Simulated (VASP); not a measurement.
## Te2Mo: relaxation of cell and atoms with PBEsol

The system is Te2Mo.

```xyz
6
Lattice="3.5182 0.0000 0.0000 -1.7591 3.0469 0.0000 0.0000 0.0000 13.9736" Properties=species:S:1:pos:R:3 pbc="T T T"
Te    1.7591    1.0156    5.2960
Te    0.0000    2.0312   12.2828
Te    1.7591    1.0156    1.6908
Te    0.0000    2.0312    8.6776
Mo    1.7591    1.0156   10.4802
Mo    0.0000    2.0312    3.4934
```

* Program: VASP 6.6.1
* Task: relaxation of cell and atoms
* Functional: PBEsol
* Potentials or basis: VASP PAW PBE potentials, release 64 (Te, Mo_sv)
* Cutoff: 600 eV
* k mesh: 9 × 9 × 2
* Occupations: fermi-dirac, width 0.05 eV
* Spin: no spin polarisation
* Dipole correction: no
* Further INCAR settings: ALGO = Normal; EDIFF = 1e-06; IBRION = 2; EDIFFG = -0.01; NSW = 60; ISIF = 3

```json
{"Relaxed volume": "24.66 Å³/atom", "Relaxed cell": "a = 3.494 Å, b = 3.494 Å, c = 14.000 Å, α = 90.00°, β = 90.00°, γ = 120.00°", "Space group after relaxing (to 0.1 Å)": "P6_3/mmc (No. 194)", "Energy gained by relaxing": "1.3 meV/atom", "Ionic steps": "4", "Pressure after relaxing": "0.0 GPa", "Band gap on the k mesh": "0.78 eV (least direct gap 1.09 eV)"}
```

Step by step:
```
step  energy change (eV)  largest force (eV/Å)  pressure (GPa)  volume (Å³)
   1              0.0000                0.0617           -1.01       149.79
   2              0.0029                0.2512            1.51       146.41
   3             -0.0056                0.0759            0.12       148.26
   4             -0.0075                0.0005            0.00       147.99
```

Final structure:
```cif
data_structure
_symmetry_space_group_name_H-M 'P 1'
_symmetry_Int_Tables_number 1
_cell_length_a 3.4936
_cell_length_b 3.4936
_cell_length_c 14.0004
_cell_angle_alpha 90.000
_cell_angle_beta 90.000
_cell_angle_gamma 120.000
_cell_volume 147.99
loop_
_atom_site_label
_atom_site_type_symbol
_atom_site_fract_x
_atom_site_fract_y
_atom_site_fract_z
_atom_site_occupancy
Te1 Te 0.66667 0.33333 0.37910 1
Te2 Te 0.33333 0.66667 0.87910 1
Te3 Te 0.66667 0.33333 0.12090 1
Te4 Te 0.33333 0.66667 0.62090 1
Mo1 Mo 0.66667 0.33333 0.75000 1
Mo2 Mo 0.33333 0.66667 0.25000 1
```

Levels at points of the mesh, in eV from the valence-band top:
```csv
k point,band 24,band 25,band 26,band 27,band 28,band 29
"(0.00, 0.00, 0.00)",-0.95,-0.35,0.00,3.04,3.04,3.17
"(0.00, 0.00, 0.50)",-0.97,-0.09,-0.09,3.07,3.07,3.07
```

Run time: 3.6 min on 1 thread of AMD EPYC 9R45 96-Core Processor (Zen 5), on a shared host, peak memory 0.34 GiB.

Caveat: the PAW data sets were made with another functional, which shifts forces and pressure a little; spin-orbit coupling is left out, which moves the levels of the heavy elements; this functional lacks dispersion, which binds layers or chains, so the pressure and a relaxed spacing across them are unreliable. A k mesh can miss the band edges.
